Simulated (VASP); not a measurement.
Input of a VASP 6.6.1 run:

INCAR

```
ALGO = Normal
EDIFF = 1E-6
ENCUT = 500
GGA = PS
GGA_COMPAT = F
ISIF = 2
ISMEAR = 0
LASPH = T
LCHARG = F
LREAL = F
LWAVE = F
NBANDS = 38
NELM = 120
PREC = Accurate
SIGMA = 0.1
```

The input KPOINTS:

```
k-points
0
Gamma
  4 6 4
```

The input POSCAR:

```
HfSi
1.0
    6.8623964900      0.0000000000      0.0000000000
    0.0000000000      3.7682256600      0.0000000000
    0.0000000000      0.0000000000      5.2234471500
Hf Si
4 4
Direct
    0.6751441400      0.2500000000      0.3743924000
    0.3248558600      0.7500000000      0.6256076000
    0.8248558600      0.7500000000      0.8743924000
    0.1751441400      0.2500000000      0.1256076000
    0.5431242300      0.2500000000      0.8608704700
    0.4568757700      0.7500000000      0.1391295300
    0.9568757700      0.7500000000      0.3608704700
    0.0431242300      0.2500000000      0.6391295300
```

Potentials or basis: VASP PAW PBE potentials, release 64 (Hf_pv, Si).

Run with:

```bash
$ cat potpaw_PBE.64/Hf_pv/POTCAR potpaw_PBE.64/Si/POTCAR > POTCAR
$ mpirun -np 1 vasp_std > vasp.out
```

(1) What does it give for the band gap on the k mesh?

(2) Estimate the pressure.

Answers

(1) zero (bands 28 and 29 overlap by 0.45 eV).

(2) -1.9 GPa.

Caveat: the PAW data sets were made with another functional, which shifts forces and pressure a little; spin-orbit coupling is left out, which moves the levels of the heavy elements.

Time and hardware: the PBEsol single point behind this (8 atoms in its input) took 3.3 min of wall time on one MPI rank of Intel Xeon 8481C. The host was shared with other jobs.
